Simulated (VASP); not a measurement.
# AlAs (gw) (Imm2) in VASP: single point with PBEsol

Aim: the single point of AlAs (gw) with PBEsol.

Program: VASP 6.6.1. These are calculated values, not measurements. Logs are shortened: lines on timing, memory, paths and dates and some standing lists are left out, and cuts for length are marked.

**1. The cell of the first run**

It takes space group Imm2 (No. 44, orthorhombic). The conventional cell has a = 4.012 Å, b = 4.053 Å, c = 5.646 Å, α = 90.00°, β = 90.00°, γ = 90.00°. Within 3.2 Å of Al (site symmetry mm2) lie 4 As at 2.46 Å. Within 3.2 Å of As (site symmetry mm2) lie 4 Al at 2.46 Å.

**2. Single point, PBEsol**

INCAR reads:

```
SYSTEM = AlAs
PREC = Accurate
ENCUT = 500
EDIFF = 1E-6
ISMEAR = 0
SIGMA = 0.01
LREAL = .False.
LASPH = .True.
NELM = 120
ALGO = Normal
ISIF = 2
LWAVE = .False.
LCHARG = .False.
GGA = PS
NBANDS = 11
GGA_COMPAT = .False.
```

KPOINTS reads:

```
Automatic mesh
0
Gamma
  4 4 4
  0 0 0
```

POSCAR reads:

```
AlAs
1.0
    0.0144556625      2.8512163492      2.8231936349
    2.8512163492      0.0144556625      2.8231936349
    2.8656720117      2.8656720117      0.0000000000
Al As
1 1
Direct
    0.0007753325      0.0007753325     -0.0007753325
    0.2492246675      0.2492246675      0.2507753325
```

Potentials or basis: VASP PAW PBE potentials, release 64 (Al, As).

On the command line:

```console
cat potpaw_PBE.64/Al/POTCAR potpaw_PBE.64/As/POTCAR > POTCAR
mpirun -np 1 vasp_std > vasp.out
```

OUTCAR:

```text
SYSTEM = AlAs
   PREC = Accurate
   ENCUT = 500
   EDIFF = 1E-6
   ISMEAR = 0
   LREAL = .False.
   LASPH = .True.
   NELM = 120
   ISIF = 2
   GGA = PS

 ion  position               nearest neighbor table
   1  0.001  0.001  0.999-   2 2.46   2 2.46   2 2.46   2 2.46
   2  0.249  0.249  0.251-   1 2.46   1 2.46   1 2.46   1 2.46

  LATTYP: Found a body centered orthorhombic cell.
 ALAT       =     4.0117854363
 B/A-ratio  =     1.0101916687
 C/A-ratio  =     1.4074499645

  Lattice vectors:

 A1 = (   2.8512163492,   0.0144556625,  -2.8231936349)
 A2 = (  -2.8512163492,  -0.0144556625,  -2.8231936349)
 A3 = (   0.0144556625,   2.8512163492,   2.8231936349)

Analysis of symmetry for initial positions (statically):
=====================================================================
 Subroutine PRICEL returns:
 Original cell was already a primitive cell.

 Routine SETGRP: Setting up the symmetry group for a
 body centered orthorhombic supercell.

 Subroutine GETGRP returns: Found  4 space group operations
 (whereof  4 operations were pure point group operations)
 out of a pool of  8 trial point group operations.

The static configuration has the point symmetry C_2v.

Analysis of symmetry for dynamics (positions and initial velocities):
=====================================================================
 Subroutine PRICEL returns:
 Original cell was already a primitive cell.

 Routine SETGRP: Setting up the symmetry group for a
 body centered orthorhombic supercell.

 Subroutine GETGRP returns: Found  4 space group operations
 (whereof  4 operations were pure point group operations)
 out of a pool of  8 trial point group operations.

The dynamic configuration has the point symmetry C_2v.

 Subroutine INISYM returns: Found  4 space group operations
 (whereof  4 operations are pure point group operations),
 and found     1 'primitive' translations

----------------------------------------------------------------------------------------

                                     Primitive cell

  volume of cell :      45.9008

  direct lattice vectors                    reciprocal lattice vectors
     0.014455663  2.851216349  2.823193635    -0.176257378  0.176257378  0.177104395
     2.851216349  0.014455663  2.823193635     0.176257378 -0.176257378  0.177104395
     2.865672012  2.865672012  0.000000000     0.174479144  0.174479144 -0.177104395

  length of vectors
     4.012488746  4.012488746  4.052672224     0.305776541  0.305776541  0.303729995

  position of ions in fractional coordinates (direct lattice)
     0.000775332  0.000775332  0.999224668
     0.249224668  0.249224668  0.250775332

  ion indices of the primitive-cell ions
   primitive index   ion index
                 1           1
                 2           2

----------------------------------------------------------------------------------------

 KPOINTS: Automatic mesh

Automatic generation of k-mesh.
 Grid dimensions read from file:
 generate k-points for:    4    4    4

 Generating k-lattice:

  Cartesian coordinates                     Fractional coordinates (reciprocal lattice)
    -0.044064344  0.044064344  0.044276099     0.250000000 -0.000000000  0.000000000
     0.044064344 -0.044064344  0.044276099    -0.000000000  0.250000000  0.000000000
     0.043619786  0.043619786 -0.044276099    -0.000000000 -0.000000000  0.250000000

  Length of vectors
     0.076444135  0.076444135  0.075932499

  Shift w.r.t. Gamma in fractional coordinates (k-lattice)
     0.000000000  0.000000000  0.000000000

 Subroutine IBZKPT returns following result:
 ===========================================

 Found     18 irreducible k-points:

 Following reciprocal coordinates:
            Coordinates               Weight
  0.000000  0.000000  0.000000      1.000000
  0.250000  0.000000  0.000000      4.000000
  0.500000  0.000000  0.000000      2.000000
  0.250000  0.250000  0.000000      2.000000
  0.500000  0.250000  0.000000      4.000000
 -0.250000  0.250000  0.000000      2.000000
[... 10 lines left out ...]
  0.250000  0.250000  0.500000      2.000000
 -0.250000  0.250000  0.500000      2.000000
   k-points           NKPTS =     18   k-points in BZ     NKDIM =     18   number of bands    NBANDS=     11
   number of dos      NEDOS =    301   number of ions     NIONS =      2
   total plane-waves  NPLWV =  27000
   dimension x,y,z NGX =    30 NGY =   30 NGZ =   30
   dimension x,y,z NGXF=    60 NGYF=   60 NGZF=   60
   ions per type =               1   1
   NGX,Y,Z   is equivalent  to a cutoff of  12.43, 12.43, 12.31 a.u.
   NGXF,Y,Z  is equivalent  to a cutoff of  24.86, 24.86, 24.61 a.u.
 SYSTEM =  AlAs
   PREC   = accura    normal or accurate (medium, high low for compatibility)
   ISTART =      0    job   : 0-new  1-cont  2-samecut
   ICHARG =      2    charge: 1-file 2-atom 10-const
   ISPIN  =      1    spin polarized calculation?
   LNONCOLLINEAR =      F non collinear calculations
   LSORBIT =      F    spin-orbit coupling
   LASPH  =      T    aspherical Exc in radial PAW
   ENCUT  =  500.0 eV  36.75 Ry    6.06 a.u.   7.32  7.32  7.39*2*pi/ulx,y,z
   NELM   =    120;   NELMIN=  2; NELMDL= -5     # of ELM steps
   EDIFF  = 0.1E-05   stopping-criterion for ELM
   LREAL  =      F    real-space projection
   EDIFFG = 0.1E-04   stopping-criterion for IOM
   NSW    =      0    number of steps for IOM
   IBRION =     -1    ionic relax: 0-MD 1-quasi-New 2-CG
   NFREE  =      0    steps in history (QN), initial steepest desc. (CG)
   ISIF   =      2    stress and relaxation
   ISYM   =      2    0-nonsym 1-usesym 2-fastsym
   POTIM  = 0.5000    time-step for ionic-motion
   TEBEG  =    0.0;   TEEND  =   0.0 temperature during run
   PSTRESS=    0.0 pullay stress
   NELECT =       8.0000    total number of electrons
   NUPDOWN=      -1.0000    fix difference up-down
   EMIN   =  10.00;   EMAX   =-10.00  energy-range for DOS
   EFERMI =   0.00;   METHOD = LEGACY
   ISMEAR =     0;   SIGMA  =   0.01  broadening in eV -4-tet -1-fermi 0-gaus
   EFERMI_NEDOS =   21; number of points for ismear=-14 and -15
   IALGO  =     38    algorithm
   IMIX   =      4    mixing-type and parameters
     AMIX     =   0.40;   BMIX     =  1.00
     AMIX_MAG =   1.60;   BMIX_MAG =  1.00
  volume/ion in A,a.u.               =      22.95       154.88
  Fermi-wavevector in a.u.,A,eV,Ry     =   0.914460  1.728079 11.377705  0.836238
  Thomas-Fermi vector in A             =   2.039090
   LORBIT       =      0    0 simple, 1 ext, 2 COOP (PROOUT), +10 PAW based schemes
   GGA     = PS    functional components
   LHFCALC =     F    Hartree Fock is set to
   AEXX    =    0.0000 exact exchange contribution
   IVDW    =     0    specifies the selected vdW correction
   LEPSILON=     F    determine dielectric tensor
   LRPA    =     F    only Hartree local field effects (RPA)
 non-spin polarized calculation
 Gauss-broadening in eV      SIGMA  =   0.01
  energy-cutoff  :      500.00
  volume of cell :       45.90
 maximum number of plane-waves:      1195
 NGX is ok and might be reduce to    30
   NGX = 15   NGY = 15   NGZ = 15

 number of electron       7.9999999 magnetization

 Free energy of the ion-electron system (eV)
  ---------------------------------------------------
  ext. energy  EPLUGINS =         0.00000000
  ---------------------------------------------------
  free energy    TOTEN  =        -9.94348449 eV

  energy without entropy =       -9.94348449  energy(sigma->0) =       -9.94348449

 E-fermi :   3.8729     XC(G=0):  -9.1323

 val. band max:        3.7732852292   @ k =   0.0000   0.0000   0.0000
 cond. band min:       5.0134356721   @ k =   0.5000   0.5000   0.0000
 fundamental gap:      1.2401504430
 Fermi energy:         3.8728784788

 k-point     1 :       0.0000    0.0000    0.0000
  band No.  band energies     occupation
      1      -8.0786      2.00000
      2       3.6853      2.00000
      3       3.7689      2.00000
      4       3.7733      2.00000
      5       5.6126      0.00000
      6       7.9036      0.00000
      7       7.9473      0.00000
      8       8.0159      0.00000
      9      12.3626      0.00000
     10      12.5930      0.00000
     11      12.7687      0.00000

 k-point     2 :       0.2500    0.0000    0.0000
  band No.  band energies     occupation
      1      -7.5008      2.00000
      2       0.3664      2.00000
      3       3.1938      2.00000
      4       3.2935      2.00000
      5       6.1894      0.00000
      6       8.5126      0.00000
      7       8.6023      0.00000
      8      10.0647      0.00000
      9      11.8801      0.00000
     10      11.9924      0.00000
     11      12.8924      0.00000

 k-point     3 :       0.5000    0.0000    0.0000
  band No.  band energies     occupation
      1      -6.6557      2.00000
      2      -1.8152      2.00000
      3       2.8414      2.00000
      4       2.9508      2.00000
      5       5.7092      0.00000
      6       8.2508      0.00000
      7       8.3718      0.00000
      8      11.2469      0.00000
      9      14.7239      0.00000
     10      15.1619      0.00000
     11      15.2038      0.00000
[... 183 lines left out ...]
 k-point    17 :       0.2500    0.2500    0.5000
  band No.  band energies     occupation
      1      -6.7694      2.00000
      2      -0.8011      2.00000
      3       0.8863      2.00000
      4       2.8440      2.00000
      5       7.0342      0.00000
      6       9.4319      0.00000
      7       9.5802      0.00000
      8      10.0033      0.00000
      9      11.3375      0.00000
     10      13.6485      0.00000
     11      16.0107      0.00000

 k-point    18 :      -0.2500    0.2500    0.5000
  band No.  band energies     occupation
      1      -6.1032      2.00000
      2      -1.3495      2.00000
      3       0.5558      2.00000
      4       0.9052      2.00000
      5       8.0124      0.00000
      6       9.3577      0.00000
      7       9.4054      0.00000
      8       9.7526      0.00000
      9      14.0657      0.00000
     10      15.7880      0.00000
     11      16.0677      0.00000

------------------------ aborting loop because EDIFF is reached ----------------------------------------

  FORCE on cell =-STRESS in cart. coord.  units (eV):
  Direction    XX          YY          ZZ          XY          YZ          ZX
  --------------------------------------------------------------------------------------
  -------------------------------------------------------------------------------------
  Total        0.0101988      0.0101988      0.1605044     -0.1487832      0.0000000      0.0000000
  in kB        0.3559916      0.3559916      5.6024463     -5.1933143      0.0000000      0.0000000
  external PRESSURE =       2.1048098 kB  Pullay stress =       0.0000000 kB

 VOLUME and BASIS-vectors are now :
 -----------------------------------------------------------------------------
  energy-cutoff  :      500.00
  volume of cell :       45.90
      direct lattice vectors                 reciprocal lattice vectors
     0.014455663  2.851216349  2.823193635    -0.176257378  0.176257378  0.177104395
     2.851216349  0.014455663  2.823193635     0.176257378 -0.176257378  0.177104395
     2.865672012  2.865672012  0.000000000     0.174479144  0.174479144 -0.177104395

 POSITION                                       TOTAL-FORCE (eV/Angst)
 -----------------------------------------------------------------------------------
      2.86567      2.86567      0.00438         0.000000      0.000000     -0.003261
      1.43284      1.43284      1.40722         0.000000      0.000000      0.003261
 -----------------------------------------------------------------------------------
    total drift:                                0.000000      0.000000     -0.000001

  FREE ENERGIE OF THE ION-ELECTRON SYSTEM (eV)
  ---------------------------------------------------
  free  energy   TOTEN  =        -9.9434844865 eV

  energy  without entropy=       -9.9434844865  energy(sigma->0) =       -9.94348449
```

It took 19 s on 1 thread of Intel Xeon 8259CL, shared host; peak memory 0.17 GiB.

What came out:

| Property | Result |
| --- | --- |
| Free energy | -9.9435 eV |
| Pressure | 0.2 GPa |
| Largest force | 0.003 eV/Å |
| Band gap on the k mesh | 1.24 eV, indirect (least direct gap 1.84 eV) |

Forces on the atoms (eV/Å):
```
Al   0.000  0.000 -0.003
As   0.000  0.000  0.003
```

Stress tensor (GPa, compression positive):
```
 0.04 -0.52  0.00
-0.52  0.04  0.00
 0.00  0.00  0.56
```

Caveat: the k points lie up to 0.48 Å⁻¹ apart; the PAW data sets were made with another functional, which shifts forces and pressure a little.
